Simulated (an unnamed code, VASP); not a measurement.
# One calculation of AgBr, two programs

```
Ag Br
1.0
     0.00000    2.93337    2.93337
     2.93337    0.00000    2.93337
     2.93337    2.93337    0.00000
Ag Br
1 1
Direct
  0.50000 0.50000 0.50000
  0.00000 0.00000 0.00000
```

Change from the starting cell: volume scaled by 1.05.

Alike in both runs: task single point; functional PBE; k mesh 7 × 7 × 7; occupations fermi-dirac, width 0.02 eV; no spin polarisation.

|  | VASP | unnamed code |
| --- | --- | --- |
| version | VASP 6.6.1 | unnamed code |
| potentials or method | VASP PAW PBE potentials, release 64 (Ag, Br), cutoff 500 eV | all-electron LAPW, scalar-relativistic |

|  | VASP | unnamed code | unnamed code less VASP |
| --- | --- | --- | --- |
| gap on the k mesh at the Fermi level (eV) | 0.76 | 0.76 | +0.002 |
| pressure (GPa) | -0.5 | -0.5 | +0.03 |

The unnamed code ran all-electron here, and VASP with PAW potentials.

How long it took:

|  | VASP | unnamed code |
| --- | --- | --- |
| wall time | not given | 6.3 s |
| run on | 1 core | 1 thread |
| processor | Intel Xeon 6975P-C (Granite Rapids) | Arm Neoverse V1 |
| launch command | `mpirun -np 1 vasp_std > vasp.out` | `dft run input.yaml --threads 1 --pin off --max-ram 2048MiB --backend cpu --events-out ev --progress --plain --runs-dir out` |

Each time is that of a single run on a host shared with other jobs, which can slow it. A time includes anything else that the run computed. The unnamed code was a development build.
